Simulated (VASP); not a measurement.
# Co (Im-3m) in VASP: further runs

Runs on Co. Level: revPBE. Tasks: single point.

Program: VASP 6.6.1. These are calculated values, not measurements. Logs are shortened: lines on timing, memory, paths and dates and some standing lists are left out, and cuts for length are marked.

**1. The cell of the first run**

The structure is cubic, space group Im-3m (No. 229). The conventional cell has a = 2.941 Å, b = 2.941 Å, c = 2.941 Å, α = 90.00°, β = 90.00°, γ = 90.00°. Co (site symmetry m-3m) has 14 Co at 2.55 to 2.94 Å within 3.4 Å.

**2. Single point, revPBE, collinear spin, ferromagnetic start (volume scaled by 1.12)**

INCAR reads:

```
PREC = Accurate ; ENCUT = 520
EDIFF = 1E-7 ; ISMEAR = -1
SIGMA = 0.05 ; LREAL = F
LASPH = T ; NELM = 150
ALGO = Normal ; ISIF = 2
LWAVE = F ; LCHARG = T
ISPIN = 2 ; MAGMOM = 1.868
LORBIT = 11 ; LMAXMIX = 4
GGA = RE ; LELF = T
LVHAR = T ; NBANDS = 14
```

KPOINTS reads:

```
regular mesh
0
Gamma
  17 17 17
```

POSCAR reads:

```
Co
1.0
   -1.4704540388      1.4704540388      1.4704540388
    1.4704540388     -1.4704540388      1.4704540388
    1.4704540388      1.4704540388     -1.4704540388
Co
1
Direct
    0.0000000000      0.0000000000      0.0000000000
```

Potentials or basis: VASP PAW PBE potentials, release 64 (Co).

Command:

```bash
cat potpaw_PBE.64/Co/POTCAR > POTCAR
mpirun -np 1 vasp_std > vasp.out
```

OUTCAR:

```text
PREC = Accurate
   ENCUT = 520
   EDIFF = 1E-7
   ISMEAR = -1
   LREAL = F
   LASPH = T
   NELM = 150
   ISIF = 2
   ISPIN = 2
   LORBIT = 11
   GGA = RE

 ion  position               nearest neighbor table
   1  0.000  0.000  0.000-

  LATTYP: Found a body centered cubic cell.
 ALAT       =     2.9409080776

  Lattice vectors:

 A1 = (  -1.4704540388,   1.4704540388,   1.4704540388)
 A2 = (   1.4704540388,  -1.4704540388,   1.4704540388)
 A3 = (   1.4704540388,   1.4704540388,  -1.4704540388)

Analysis of symmetry for initial positions (statically):
=====================================================================
 Subroutine PRICEL returns:
 Original cell was already a primitive cell.

 Routine SETGRP: Setting up the symmetry group for a
 body centered cubic supercell.

 Subroutine GETGRP returns: Found 48 space group operations
 (whereof 48 operations were pure point group operations)
 out of a pool of 48 trial point group operations.

The static configuration has the point symmetry O_h .

Analysis of symmetry for dynamics (positions and initial velocities):
=====================================================================
 Subroutine PRICEL returns:
 Original cell was already a primitive cell.

 Routine SETGRP: Setting up the symmetry group for a
 body centered cubic supercell.

 Subroutine GETGRP returns: Found 48 space group operations
 (whereof 48 operations were pure point group operations)
 out of a pool of 48 trial point group operations.

The dynamic configuration has the point symmetry O_h .

Analysis of structural, dynamic, and magnetic symmetry:
=====================================================================
 Subroutine PRICEL returns:
 Original cell was already a primitive cell.

 Routine SETGRP: Setting up the symmetry group for a
 body centered cubic supercell.

 Subroutine GETGRP returns: Found 48 space group operations
 (whereof 48 operations were pure point group operations)
 out of a pool of 48 trial point group operations.

The overall configuration has the point symmetry O_h .

 Subroutine INISYM returns: Found 48 space group operations
 (whereof 48 operations are pure point group operations),
 and found     1 'primitive' translations

----------------------------------------------------------------------------------------

                                     Primitive cell

  volume of cell :      12.7179

  direct lattice vectors                    reciprocal lattice vectors
    -1.470454039  1.470454039  1.470454039     0.000000000  0.340031029  0.340031029
     1.470454039 -1.470454039  1.470454039     0.340031029  0.000000000  0.340031029
     1.470454039  1.470454039 -1.470454039     0.340031029  0.340031029  0.000000000

  length of vectors
     2.546901105  2.546901105  2.546901105     0.480876493  0.480876493  0.480876493

  position of ions in fractional coordinates (direct lattice)
     0.000000000  0.000000000  0.000000000

  ion indices of the primitive-cell ions
   primitive index   ion index
                 1           1

----------------------------------------------------------------------------------------

 KPOINTS: regular mesh

Automatic generation of k-mesh.
 Grid dimensions read from file:
 generate k-points for:   17   17   17

 Generating k-lattice:

  Cartesian coordinates                     Fractional coordinates (reciprocal lattice)
     0.000000000  0.020001825  0.020001825     0.058823529  0.000000000  0.000000000
     0.020001825  0.000000000  0.020001825     0.000000000  0.058823529  0.000000000
     0.020001825  0.020001825  0.000000000     0.000000000  0.000000000  0.058823529

  Length of vectors
     0.028286853  0.028286853  0.028286853

  Shift w.r.t. Gamma in fractional coordinates (k-lattice)
     0.000000000  0.000000000  0.000000000

 Subroutine IBZKPT returns following result:
 ===========================================

 Found    165 irreducible k-points:

 Following reciprocal coordinates:
            Coordinates               Weight
  0.000000  0.000000  0.000000      1.000000
  0.058824  0.000000  0.000000     12.000000
  0.117647  0.000000  0.000000     12.000000
  0.176471  0.000000  0.000000     12.000000
  0.235294  0.000000  0.000000     12.000000
  0.294118  0.000000  0.000000     12.000000
[... 16 lines left out ...]
  0.411765  0.117647 -0.000000     48.000000
  0.176471  0.176471  0.000000     24.000000
 [... further k-points ...]
   k-points           NKPTS =    165   k-points in BZ     NKDIM =    165   number of bands    NBANDS=     14
   number of dos      NEDOS =    301   number of ions     NIONS =      1
   total plane-waves  NPLWV =   8000
   dimension x,y,z NGX =    20 NGY =   20 NGZ =   20
   dimension x,y,z NGXF=    40 NGYF=   40 NGZF=   40
   ions per type =               1
   NGX,Y,Z   is equivalent  to a cutoff of  13.05, 13.05, 13.05 a.u.
   NGXF,Y,Z  is equivalent  to a cutoff of  26.11, 26.11, 26.11 a.u.
 SYSTEM =  unknown system
   PREC   = accura    normal or accurate (medium, high low for compatibility)
   ISTART =      0    job   : 0-new  1-cont  2-samecut
   ICHARG =      2    charge: 1-file 2-atom 10-const
   ISPIN  =      2    spin polarized calculation?
   LNONCOLLINEAR =      F non collinear calculations
   LSORBIT =      F    spin-orbit coupling
   LASPH  =      T    aspherical Exc in radial PAW
   ENCUT  =  520.0 eV  38.22 Ry    6.18 a.u.   4.74  4.74  4.74*2*pi/ulx,y,z
   NELM   =    150;   NELMIN=  2; NELMDL= -5     # of ELM steps
   EDIFF  = 0.1E-06   stopping-criterion for ELM
   LREAL  =      F    real-space projection
   EDIFFG = 0.1E-05   stopping-criterion for IOM
   NSW    =      0    number of steps for IOM
   IBRION =     -1    ionic relax: 0-MD 1-quasi-New 2-CG
   NFREE  =      0    steps in history (QN), initial steepest desc. (CG)
   ISIF   =      2    stress and relaxation
   ISYM   =      2    0-nonsym 1-usesym 2-fastsym
   POTIM  = 0.5000    time-step for ionic-motion
   TEBEG  =    0.0;   TEEND  =   0.0 temperature during run
   PSTRESS=    0.0 pullay stress
   NELECT =       9.0000    total number of electrons
   NUPDOWN=      -1.0000    fix difference up-down
   EMIN   =  10.00;   EMAX   =-10.00  energy-range for DOS
   EFERMI =   0.00;   METHOD = LEGACY
   ISMEAR =    -1;   SIGMA  =   0.05  broadening in eV -4-tet -1-fermi 0-gaus
   EFERMI_NEDOS =   21; number of points for ismear=-14 and -15
   IALGO  =     38    algorithm
   IMIX   =      4    mixing-type and parameters
     AMIX     =   0.40;   BMIX     =  1.00
     AMIX_MAG =   1.60;   BMIX_MAG =  1.00
  volume/ion in A,a.u.               =      12.72        85.82
  Fermi-wavevector in a.u.,A,eV,Ry     =   1.458873  2.756871 28.957430  2.128311
  Thomas-Fermi vector in A             =   2.575507
   LORBIT       =     11    0 simple, 1 ext, 2 COOP (PROOUT), +10 PAW based schemes
   GGA     = RE    functional components
   LHFCALC =     F    Hartree Fock is set to
   AEXX    =    0.0000 exact exchange contribution
   IVDW    =     0    specifies the selected vdW correction
   LEPSILON=     F    determine dielectric tensor
   LRPA    =     F    only Hartree local field effects (RPA)
 spin polarized calculation
  energy-cutoff  :      520.00
  volume of cell :       12.72
 maximum number of plane-waves:       370
   NGX =  9   NGY =  9   NGZ =  9

 number of electron       9.0000005 magnetization       1.8141387

 Free energy of the ion-electron system (eV)
  ---------------------------------------------------
  ext. energy  EPLUGINS =         0.00000000
  ---------------------------------------------------
  free energy    TOTEN  =        -6.46955315 eV

  energy without entropy =       -6.45575325  energy(sigma->0) =       -6.46265320

 E-fermi :   8.6289     XC(G=0): -12.4157

 val. band max:        8.6288638953   @ k =  -0.3529   0.4118   0.0588
 cond. band min:       8.6306246321   @ k =  -0.3529  -0.4706   0.1765
 fundamental gap:      0.0017607369
 Fermi energy:         8.6289154616

 spin component 1

 k-point     1 :       0.0000    0.0000    0.0000
  band No.  band energies     occupation
      1       0.2856      1.00000
      2       5.7517      1.00000
      3       5.7517      1.00000
      4       5.7517      1.00000
      5       6.5065      1.00000
      6       6.5065      1.00000
      7      32.4082      0.00000
      8      32.4082      0.00000
      9      32.4082      0.00000
     10      36.5981      0.00000
     11      36.5981      0.00000
     12      37.0991      0.00000
     13      37.0991      0.00000
     14      37.0991      0.00000
[... 375 lines left out ...]
 k-point    24 :       0.1765    0.1765    0.0000
  band No.  band energies     occupation
      1       3.2422      1.00000
      2       5.2668      1.00000
      3       5.4055      1.00000
      4       6.3646      1.00000
      5       6.6676      1.00000
      6       7.3087      1.00000
      7      22.0131      0.00000
      8      22.6220      0.00000
      9      27.7650      0.00000
     10      32.4777      0.00000
     11      35.2259      0.00000
     12      38.4701      0.00000
     13      41.1556      0.00000
     14      44.0601      0.00000

 [... further k-points ...]

 spin component 2

 k-point     1 :       0.0000    0.0000    0.0000
  band No.  band energies     occupation
      1       0.2590      1.00000
      2       7.3584      1.00000
      3       7.3584      1.00000
      4       7.3584      1.00000
      5       9.0004      0.00059
      6       9.0004      0.00059
      7      32.0334      0.00000
      8      32.0334      0.00000
      9      32.0334      0.00000
     10      36.5965      0.00000
     11      36.5965      0.00000
     12      37.9123      0.00000
     13      37.9123      0.00000
     14      37.9123      0.00000
[... 375 lines left out ...]
 k-point    24 :       0.1765    0.1765    0.0000
  band No.  band energies     occupation
      1       3.3784      1.00000
      2       6.8424      1.00000
      3       6.8601      1.00000
      4       8.6320      0.48433
      5       8.8959      0.00477
      6       9.2132      0.00001
      7      22.3443      0.00000
      8      22.9672      0.00000
      9      28.0442      0.00000
     10      32.3946      0.00000
     11      35.4275      0.00000
     12      38.6154      0.00000
     13      41.4125      0.00000
     14      44.1573      0.00000

 [... further k-points ...]

------------------------ aborting loop because EDIFF is reached ----------------------------------------

  FORCE on cell =-STRESS in cart. coord.  units (eV):
  Direction    XX          YY          ZZ          XY          YZ          ZX
  --------------------------------------------------------------------------------------
  -------------------------------------------------------------------------------------
  Total       -1.3368551     -1.3368551     -1.3368551     -0.0000000      0.0000000      0.0000000
  in kB     -168.4149220   -168.4149220   -168.4149220     -0.0000000      0.0000000      0.0000000
  external PRESSURE =    -168.4149220 kB  Pullay stress =       0.0000000 kB

 VOLUME and BASIS-vectors are now :
 -----------------------------------------------------------------------------
  energy-cutoff  :      520.00
  volume of cell :       12.72
      direct lattice vectors                 reciprocal lattice vectors
    -1.470454039  1.470454039  1.470454039     0.000000000  0.340031029  0.340031029
     1.470454039 -1.470454039  1.470454039     0.340031029  0.000000000  0.340031029
     1.470454039  1.470454039 -1.470454039     0.340031029  0.340031029  0.000000000

 POSITION                                       TOTAL-FORCE (eV/Angst)
 -----------------------------------------------------------------------------------
      0.00000      0.00000      0.00000        -0.000000      0.000000      0.000000
 -----------------------------------------------------------------------------------
    total drift:                               -0.000000     -0.000000      0.000000

  FREE ENERGIE OF THE ION-ELECTRON SYSTEM (eV)
  ---------------------------------------------------
  free  energy   TOTEN  =        -6.4695531525 eV

  energy  without entropy=       -6.4557532523  energy(sigma->0) =       -6.46265320

 total charge

# of ion       s       p       d       tot
------------------------------------------
    1        0.431   0.412   7.156   8.000

 magnetization (x)

# of ion       s       p       d       tot
------------------------------------------
    1       -0.004  -0.047   1.913   1.863
```

Wall time 66 s (1 thread of AMD EPYC 7R43 (Zen 3), shared host); peak memory 0.13 GiB.

Results:

```
Free energy                                           : -6.4696 eV
Pressure                                              : -16.8 GPa
Net moment                                            : 1.81 μB per cell
Site moments                                          : Co +1.86 μB
Valence electrons inside the program's atomic spheres : Co 8.00
```

Caveat: the cell differs from its parent crystal (volume scaled by 1.12); the PAW data sets were made with another functional, which shifts forces and pressure a little.

**3. Single point, revPBE**

This run uses another cell than the first one, of 10.77 Å³/atom, 0.847 times its volume.

INCAR reads:

```
SYSTEM = Co
PREC = Accurate
ENCUT = 520
EDIFF = 1E-6
ISMEAR = -1
SIGMA = 0.1
LREAL = .FALSE.
LASPH = .TRUE.
NELM = 100
ALGO = Normal
ISIF = 2
LWAVE = .FALSE.
LCHARG = .TRUE.
GGA = RE
LELF = .TRUE.
LVHAR = .TRUE.
NBANDS = 10
```

KPOINTS reads:

```
regular mesh
0
G
  16 16 16
  0 0 0
```

POSCAR reads:

```
Co
1.0
   -1.3911307482      1.3911307482      1.3911307482
    1.3911307482     -1.3911307482      1.3911307482
    1.3911307482      1.3911307482     -1.3911307482
Co
1
Direct
    0.0000000000      0.0000000000      0.0000000000
```

Potentials or basis: VASP PAW PBE potentials, release 64 (Co).

Command:

```bash
cat potpaw_PBE.64/Co/POTCAR > POTCAR
mpirun -np 1 vasp_std > vasp.out
```

Run time: 26 s. Hardware: 1 thread of AMD EPYC 7R43 (Zen 3), shared host; peak memory 0.09 GiB.

The run converged. Its results:

* Free energy: -6.2277 eV
* Pressure: -0.6 GPa

Levels at points of the mesh, in eV from the Fermi level:
| k point | band 3 | band 4 | band 5 | band 6 | band 7 | band 8 |
| --- | --- | --- | --- | --- | --- | --- |
| (0.00, 0.00, 0.00) | -1.77 | -1.77 | -0.27 | -0.27 | 25.86 | 25.86 |
| (0.50, 0.00, 0.00) | -0.31 | -0.08 | 0.42 | 0.87 | 7.57 | 19.00 |
| (0.50, 0.50, 0.50) | 0.60 | 0.60 | 0.60 | 10.18 | 10.18 | 10.18 |

Caveat: the PAW data sets were made with another functional, which shifts forces and pressure a little; the run has no spin polarisation.

**4. Single point, revPBE (volume scaled by 0.96)**

INCAR reads:

```
SYSTEM = Co
ALGO = Normal
EDIFF = 1E-6
ENCUT = 520
GGA = RE
ISIF = 2
ISMEAR = -1
LASPH = .True.
LCHARG = .False.
LREAL = .False.
LWAVE = .False.
NBANDS = 10
NELM = 80
PREC = Accurate
SIGMA = 0.1
```

KPOINTS reads:

```
k-points
0
Gamma
  18 18 18
  0 0 0
```

POSCAR reads:

```
Co
1.0
   -1.3723293793      1.3723293793      1.3723293793
    1.3723293793     -1.3723293793      1.3723293793
    1.3723293793      1.3723293793     -1.3723293793
Co
1
Direct
    0.0000000000      0.0000000000      0.0000000000
```

Command:

```bash
cat potpaw_PBE.64/Co/POTCAR > POTCAR
mpirun -np 1 vasp_std > vasp.out
```

It took 30 s on 1 thread of AMD EPYC 7R43 (Zen 3), shared host; peak memory 0.1 GiB.

It converged, with:

- Free energy: -6.2163 eV
- Pressure: 9.2 GPa

Levels at points of the mesh, in eV from the Fermi level:
| k point | band 2 | band 3 | band 4 | band 5 | band 6 | band 7 | band 8 | band 9 |
| --- | --- | --- | --- | --- | --- | --- | --- | --- |
| (0.00, 0.00, 0.00) | -1.88 | -1.88 | -1.88 | -0.29 | -0.29 | 26.26 | 26.26 | 26.26 |
| (0.50, 0.00, 0.00) | -3.04 | -0.33 | -0.08 | 0.39 | 0.92 | 7.93 | 19.35 | 21.46 |
| (0.50, 0.50, 0.50) | -4.43 | 0.64 | 0.64 | 0.64 | 10.46 | 10.46 | 10.46 | 16.65 |

Caveat: the cell differs from its parent crystal (volume scaled by 0.96); the PAW data sets were made with another functional, which shifts forces and pressure a little; the run has no spin polarisation.

**5. The runs side by side**

```csv
spin,cell,k mesh,smearing,gap on the mesh (eV),pressure (GPa)
"collinear, ferromagnetic start","a = 2.547 Å, angles 109.5°, 1 atom",17 × 17 × 17,fermi-dirac 0.05 eV,none,-16.8
off,"a = 2.410 Å, angles 109.5°, 1 atom",16 × 16 × 16,fermi-dirac 0.1 eV,none,-0.6
off,"a = 2.377 Å, angles 109.5°, 1 atom",18 × 18 × 18,fermi-dirac 0.1 eV,none,9.2
```

Alike in all rows: task single point; level revPBE; potentials or basis VASP PAW PBE potentials, release 64 (Co); cutoff (eV) 520.

Caveats: the PAW data sets were made with another functional, which shifts forces and pressure a little.

Absolute energies hang on the potentials; compare differences alone.
